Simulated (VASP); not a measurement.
# TePdS in VASP: a series of runs, part 2 of 2

VASP 6.6.1. The steps go on from the part before.

## 3. Single point, PBE+D3(BJ), collinear spin

This run uses another cell than the first one.

Contents of INCAR:

```
SYSTEM = TePdS
PREC = Accurate ; ENCUT = 400
EDIFF = 1E-6 ; ISMEAR = -4
SIGMA = 0.05 ; LREAL = .False.
LASPH = .True. ; NELM = 200
ALGO = Normal ; ISIF = 2
LWAVE = .False. ; LCHARG = .False.
ISPIN = 2 ; MAGMOM = 2 2 3
LORBIT = 11 ; LMAXMIX = 4
LDIPOL = .True. ; IDIPOL = 3
DIPOL = 0.5 0.5 0.258 ; GGA = PE
IVDW = 12 ; NBANDS = 22
GGA_COMPAT = .False. ; NELMDL = -8
```

Contents of KPOINTS:

```
Automatic mesh
0
Gamma
  9 9 1
  0 0 0
```

Contents of POSCAR:

```
TePdS
1.0
    3.7442158180      0.0000000000      0.0000000000
   -1.8721079090      3.2425860157      0.0000000000
    0.0000000000      0.0000000000     22.8394684840
Pd S Te
1 1 1
Direct
    0.0000000000      0.0000000000      0.2618259699
    0.3333333333      0.6666666667      0.3139186119
    0.6666666667      0.3333333333      0.1970273522
```

Potentials or basis: VASP PAW PBE potentials, release 64 (Pd, S, Te).

On the command line:

```bash
$ cat potpaw_PBE.64/Pd/POTCAR potpaw_PBE.64/S/POTCAR potpaw_PBE.64/Te/POTCAR > POTCAR
$ mpirun -np 1 vasp_std > vasp.out
```

OUTCAR:

```text
SYSTEM = TePdS
   PREC = Accurate
   ENCUT = 400
   EDIFF = 1E-6
   ISMEAR = -4
   LREAL = .False.
   LASPH = .True.
   NELM = 200
   ISIF = 2
   ISPIN = 2
   LORBIT = 11
   GGA = PE
   IVDW = 12
   NELMDL = -8
 IVDW          = 12

 ion  position               nearest neighbor table
   1  0.000  0.000  0.262-   2 2.47   2 2.47   2 2.47   3 2.62   3 2.62   3 2.62
   2  0.333  0.667  0.314-   1 2.47   1 2.47   1 2.47
   3  0.667  0.333  0.197-   1 2.62   1 2.62   1 2.62

  LATTYP: Found a hexagonal cell.
 ALAT       =     3.7442158180
 C/A-ratio  =     6.0999337630

  Lattice vectors:

 A1 = (   3.7442158180,   0.0000000000,   0.0000000000)
 A2 = (  -1.8721079090,   3.2425860157,   0.0000000000)
 A3 = (   0.0000000000,   0.0000000000,  22.8394684840)

Analysis of symmetry for initial positions (statically):
=====================================================================
 Subroutine PRICEL returns:
 Original cell was already a primitive cell.

 Routine SETGRP: Setting up the symmetry group for a
 hexagonal supercell.

 Subroutine GETGRP returns: Found  6 space group operations
 (whereof  6 operations were pure point group operations)
 out of a pool of 24 trial point group operations.

The static configuration has the point symmetry C_3v.

Analysis of symmetry for dynamics (positions and initial velocities):
=====================================================================
 Subroutine PRICEL returns:
 Original cell was already a primitive cell.

 Routine SETGRP: Setting up the symmetry group for a
 hexagonal supercell.

 Subroutine GETGRP returns: Found  6 space group operations
 (whereof  6 operations were pure point group operations)
 out of a pool of 24 trial point group operations.

The dynamic configuration has the point symmetry C_3v.

Analysis of structural, dynamic, and magnetic symmetry:
=====================================================================
 Subroutine PRICEL returns:
 Original cell was already a primitive cell.

[... 151 lines left out ...]

 val. band max:       -2.4556985458   @ k =   0.0000   0.0000   0.0000
 cond. band min:      -2.1585680610   @ k =   0.3333   0.3333   0.0000
 fundamental gap:      0.2971304848
 Fermi energy:        -2.4204355249

 spin component 1

 k-point     1 :       0.0000    0.0000    0.0000
  band No.  band energies     occupation
      1     -15.6710      1.00000
      2     -13.9804      1.00000
      3      -7.5058      1.00000
      4      -7.5058      1.00000
      5      -7.4865      1.00000
      6      -5.7842      1.00000
[... 289 lines left out ...]
     21       7.0642      0.00000
     22       7.0997      0.00000
 Fermi energy:        -2.4204355249

 spin component 2

 k-point     1 :       0.0000    0.0000    0.0000
  band No.  band energies     occupation
      1     -15.6710      1.00000
      2     -13.9804      1.00000
      3      -7.5058      1.00000
      4      -7.5058      1.00000
      5      -7.4865      1.00000
      6      -5.7842      1.00000
[... 289 lines left out ...]
     21       7.0737      0.00000
     22       7.1126      0.00000

------------------------ aborting loop because EDIFF is reached ----------------------------------------

 vacuum level on the upper side and lower side of the slab       (xc-potential included)         0.721        -0.721

 Edisp (eV)   -0.89202

 E8    (eV) :    -0.4073

  FORCE on cell =-STRESS in cart. coord.  units (eV):
  Direction    XX          YY          ZZ          XY          YZ          ZX
  --------------------------------------------------------------------------------------
  -------------------------------------------------------------------------------------
  Total      -0.12676    -0.12676    -0.11133     0.00000    -0.00000     0.00000
  in kB      -0.73241    -0.73241    -0.64325     0.00000    -0.00000     0.00000
  external pressure =       -0.70 kB  Pullay stress =        0.00 kB

 VOLUME and BASIS-vectors are now :
 -----------------------------------------------------------------------------
  energy-cutoff  :      400.00
  volume of cell :      277.29
      direct lattice vectors                 reciprocal lattice vectors
     3.744215818  0.000000000  0.000000000     0.267078622  0.154197914  0.000000000
    -1.872107909  3.242586016  0.000000000     0.000000000  0.308395828  0.000000000
     0.000000000  0.000000000 22.839468484     0.000000000  0.000000000  0.043783856

 POSITION                                       TOTAL-FORCE (eV/Angst)
 -----------------------------------------------------------------------------------
      0.00000      0.00000      5.97997        -0.000000      0.000000      0.001427
     -0.00000      2.16172      7.16973         0.000000      0.000000     -0.020772
      1.87211      1.08086      4.50000        -0.000000     -0.000000      0.019345
 -----------------------------------------------------------------------------------
    total drift:                               -0.000000     -0.000000     -0.000395

  FREE ENERGIE OF THE ION-ELECTRON SYSTEM (eV)
  ---------------------------------------------------
  free  energy   TOTEN  =       -13.8007496761 eV

  energy  without entropy=      -13.8007496761  energy(sigma->0) =      -13.80074968

 vacuum level on the upper side and lower side of the slab         3.594         2.112

 total charge

# of ion       s       p       d       tot
------------------------------------------
    1        0.498   0.657   8.404   9.560
    2        1.366   2.235   0.000   3.602
    3        1.394   1.910   0.051   3.355
--------------------------------------------------
tot          3.258   4.803   8.456  16.516

 magnetization (x)

# of ion       s       p       d       tot
------------------------------------------
    1        0.000   0.000   0.000   0.000
    2        0.000  -0.000   0.000  -0.000
    3        0.000   0.000   0.000   0.000
--------------------------------------------------
tot          0.000  -0.000   0.000   0.000
```

Wall time 5.9 min (1 thread of Intel Xeon 8481C, shared host); peak memory 0.39 GiB.

What came out:

| Item | Value |
| --- | --- |
| Free energy | -13.8007 eV |
| Largest force | 0.021 eV/Å |
| Band gap on the k mesh | 0.30 eV (least direct gap 0.89 eV) |
| Net moment | 0.00 μB per cell |
| Valence electrons inside the program's atomic spheres | Pd 9.56; S 3.60; Te 3.35 |
| Dispersion energy per atom | -0.297 eV |

Forces on the atoms (eV/Å):
```
Pd   0.000  0.000  0.001
S    0.000  0.000 -0.021
Te   0.000  0.000  0.019
```

Levels at points of the mesh, in eV from the valence-band top:
Spin up:
```csv
k point,band 7,band 8,band 9,band 10,band 11,band 12,band 13,band 14,band 15,band 16
"(0.00, 0.00, 0.00)",-3.33,-1.96,-0.62,0.00,0.00,2.23,2.23,3.91,4.95,5.45
```
Spin down:
| k point | band 8 | band 9 | band 10 | band 11 | band 12 | band 13 | band 14 | band 15 |
| --- | --- | --- | --- | --- | --- | --- | --- | --- |
| (0.00, 0.00, 0.00) | -1.96 | -0.62 | 0.00 | 0.00 | 2.23 | 2.23 | 3.92 | 4.96 |

Caveat: spin-orbit coupling is left out, which moves the levels of the heavy elements.
